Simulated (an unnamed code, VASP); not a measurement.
# MoS2: VASP beside the unnamed code

INCAR

```
PREC     = Accurate       # precision mode
ENCUT    = 520            # plane-wave cutoff, eV
EDIFF    = 1E-6           # SCF threshold, eV
ISMEAR   = 0              # smearing method
SIGMA    = 0.05           # smearing width, eV
LREAL    = F              # projectors in reciprocal space
LASPH    = T              # aspherical terms in the spheres
NELM     = 60             # most SCF steps
ALGO     = Normal         # electronic algorithm
ISIF     = 2              # what is computed and relaxed
LWAVE    = F              # write WAVECAR
LCHARG   = T              # write CHGCAR
GGA      = PE             # functional
IVDW     = 12             # dispersion correction
LELF     = T              # ELF
LVHAR    = T            
NBANDS   = 35             # bands
```

File KPOINTS:

```
Automatic mesh
0
Gamma
  12 12 4
```

POSCAR

```
MoS2
1.0
    3.2123000000      0.0000000000      0.0000000000
   -1.6061500000      2.7819334046      0.0000000000
    0.0000000000      0.0000000000     11.2249000000
Mo S
2 4
Direct
    0.6666666667      0.3333333333      0.2501439769
    0.3333333333      0.6666666667      0.7498560231
    0.3333333333      0.6666666667      0.3795985159
    0.6666666667      0.3333333333      0.8793132861
    0.3333333333      0.6666666667      0.1206867139
    0.6666666667      0.3333333333      0.6204014841
```

Input for the unnamed code:

```yaml
crystal:
  lattice:
    - [3.2123, 0.0, 0.0]
    - [-1.60615, 2.7819334046, 0.0]
    - [0.0, 0.0, 11.2249]
  atoms:
    - { symbol: Mo, position: [0.6666666667, 0.3333333333, 0.2501439769] }
    - { symbol: Mo, position: [0.3333333333, 0.6666666667, 0.7498560231] }
    - { symbol: S, position: [0.3333333333, 0.6666666667, 0.3795985159] }
    - { symbol: S, position: [0.6666666667, 0.3333333333, 0.8793132861] }
    - { symbol: S, position: [0.3333333333, 0.6666666667, 0.1206867139] }
    - { symbol: S, position: [0.6666666667, 0.3333333333, 0.6204014841] }
basis:
  ecutwfc: 420
kpoints:
  mp_grid: { grid: [12, 12, 4] }
hamiltonian:
  xc: pbe
  pseudopotentials: { kind: paw, paw: { folder: soft_1 } }
  dispersion: d3bj
scf:
  occupations: { method: gaussian, width: 0.05 }
output:
  forces: true
  stress: true
  eigenvalues: true
```

Alike in both runs: task single point; functional PBE; dispersion D3(BJ); k mesh 12 × 12 × 4; occupations gaussian, width 0.05 eV; no spin polarisation.

```csv
,VASP,unnamed code
version,VASP 6.6.1,unnamed code
potentials or method,"VASP PAW PBE potentials, release 64 (Mo_sv, S)","scalar-relativistic, plane waves, PAW"
plane-wave cutoff (eV),520,420
valence electrons in the cell,52,52
```

The unnamed code gave:

| Quantity | Value |
| --- | --- |
| gap on the k mesh at the Fermi level (eV) | none |
| pressure (GPa) | 7.4 |
| traceless stress, the component that is largest in VASP (GPa) | 12.51 |
| rms of the force components (eV/Å) | 0.819 |

Task: Estimate VASP's values.

Result: gap on the k mesh at the Fermi level (eV): none; pressure (GPa): 7.2; traceless stress, the component that is largest in VASP (GPa): 12.50; rms of the force components (eV/Å): 0.809.

Atom by atom the forces differ by 0.010 eV/Å (rms over components). A gap of «none» marks a metal or a gap that the smearing closes.

Time and hardware:

|  | VASP | unnamed code |
| --- | --- | --- |
| wall time | not given | 3.5 s |
| run on | 1 core | 4 threads |
| processor | Intel Xeon Platinum 8259CL (Skylake/Cascade Lake) | Arm Neoverse V1 |
| launch command | `mpirun -np 1 vasp_std > vasp.out` | `dft run input.yaml --threads 4 --pin off --max-ram 8192MiB --backend cpu --events-out ev --progress --plain --runs-dir out` |

Each run was timed once on a shared host, so it is rough. A time includes anything else that the run computed. The unnamed code was a development build.
